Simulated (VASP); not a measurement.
Wanted: the native input for a VASP 6.6.1 run.

| Property | Result |
| --- | --- |
| Task | single point |
| Functional | PBEsol |
| Potentials or basis | VASP PAW PBE potentials, release 64 (Sc_sv, Al) |
| Cutoff | 520 eV |
| k mesh | 4 × 4 × 4 |
| Occupations | fermi-dirac, width 0.1 eV |
| Spin | no spin polarisation |
| Dipole correction | no |
| Further INCAR settings | ALGO = Normal; EDIFF = 1e-06; NBANDS = 26 |

The structure of Sc3Al lies in POSCAR:

```
Sc3Al
1.0
    4.4319900000      0.0000000000      0.0000000000
    0.0000000000      4.4319900000      0.0000000000
    0.0000000000      0.0000000000      4.4319900000
Sc Al
3 1
Direct
    0.4941600000      0.9989900000      0.4762500000
    0.9882300000      0.4777000000      0.5086300000
    0.5013026456      0.4830900000      0.9930900000
    0.0011500000      0.0057400000      0.9906200000
```

The input as run:

INCAR

```
  PREC = Accurate
  ENCUT = 520
  EDIFF = 1E-6
  ISMEAR = -1
  SIGMA = 0.1
  LREAL = F
  LASPH = T
  NELM = 100
  ALGO = Normal
  ISIF = 2
  LWAVE = F
  LCHARG = F
  GGA = PS
  NBANDS = 26
```

KPOINTS

```
regular mesh
0
Gamma
  4 4 4
```

Potentials or basis: VASP PAW PBE potentials, release 64 (Sc_sv, Al).

Run with:

```console
$ cat potpaw_PBE.64/Sc_sv/POTCAR potpaw_PBE.64/Al/POTCAR > POTCAR
$ mpirun -np 1 vasp_std > vasp.out
```

It gave:

```
Pressure               : -2.0 GPa
Largest force          : 0.680 eV/Å
Band gap on the k mesh : zero (bands 18 and 19 overlap by 1.31 eV)
```

Caveat: the PAW data sets were made with another functional, which shifts forces and pressure a little.

Run time: 35 s on 1 thread of Intel(R) Xeon(R) 6975P-C (Granite Rapids), on a shared host, peak memory 0.23 GiB.
